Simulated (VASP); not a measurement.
Set up this calculation in VASP 6.6.1, as the native input.

```
Task                   : relaxation of cell and atoms
Functional             : PBEsol
Potentials or basis    : VASP PAW PBE potentials, release 64 (Mo_sv, Sb)
Cutoff                 : 600 eV
k mesh                 : 13 × 13 × 13
Occupations            : fermi-dirac, width 0.08 eV
Spin                   : no spin polarisation
Target pressure        : 93 GPa
Dipole correction      : no
Further INCAR settings : ALGO = Normal; EDIFF = 1e-06; IBRION = 2; EDIFFG = -0.005; NSW = 32; ISIF = 3
```

The structure of SbMo (rocksalt type) lies in POSCAR:

```
SbMo
1.0
    0.0000000000      2.4465098168      2.4465098168
    2.4465098168      0.0000000000      2.4465098168
    2.4465098168      2.4465098168      0.0000000000
Mo Sb
1 1
Direct
    0.0000000000      0.0000000000      0.0000000000
    0.5000000000      0.5000000000      0.5000000000
```

These files were run (other wordings do the same):

INCAR

```
PREC     = Accurate       # precision mode
ENCUT    = 600            # plane-wave cutoff, eV
EDIFF    = 1E-6           # SCF threshold, eV
ISMEAR   = -1             # smearing method
SIGMA    = 0.08           # smearing width, eV
LREAL    = False          # projectors in reciprocal space
LASPH    = True           # aspherical terms in the spheres
NELM     = 80             # most SCF steps
ALGO     = Normal         # electronic algorithm
ISIF     = 3              # what is computed and relaxed
LWAVE    = False          # write WAVECAR
LCHARG   = False          # write CHGCAR
GGA      = PS             # functional
IBRION   = 2              # ionic algorithm
NSW      = 32             # ionic steps
EDIFFG   = -0.005         # ionic threshold
PSTRESS  = 930.0
```

KPOINTS

```
regular mesh
0
Gamma
  13 13 13
```

Potentials or basis: VASP PAW PBE potentials, release 64 (Mo_sv, Sb).

Launch:

```sh
$ cat potpaw_PBE.64/Mo_sv/POTCAR potpaw_PBE.64/Sb/POTCAR > POTCAR
$ mpirun -np 1 vasp_std > vasp.out
```

It gave:

```json
{"Relaxed volume": "14.64 Å³/atom", "Relaxed cell": "a = 3.459 Å, b = 3.459 Å, c = 3.459 Å, α = 60.00°, β = 60.00°, γ = 60.00°", "Space group after relaxing (to 0.1 Å)": "Fm-3m (No. 225)", "Energy change on relaxing (the run minimises the enthalpy)": "+3.0 meV/atom", "Ionic steps": "3", "Pressure after relaxing": "93.0 GPa", "Band gap on the k mesh": "zero (an odd number of electrons rules out a gap without spin polarisation)"}
```

Caveat: the cell is relaxed towards a set pressure, so the run minimises the enthalpy, not the energy; the PAW data sets were made with another functional, which shifts forces and pressure a little; spin-orbit coupling is left out, which moves the levels of the heavy elements; an odd number of electrons without spin polarisation forces a metal; a magnetic or distorted state may lie lower.

It took 46 s on 1 thread of Intel(R) Xeon(R) Platinum 8488C (Sapphire Rapids) (shared host), peak memory 0.19 GiB.
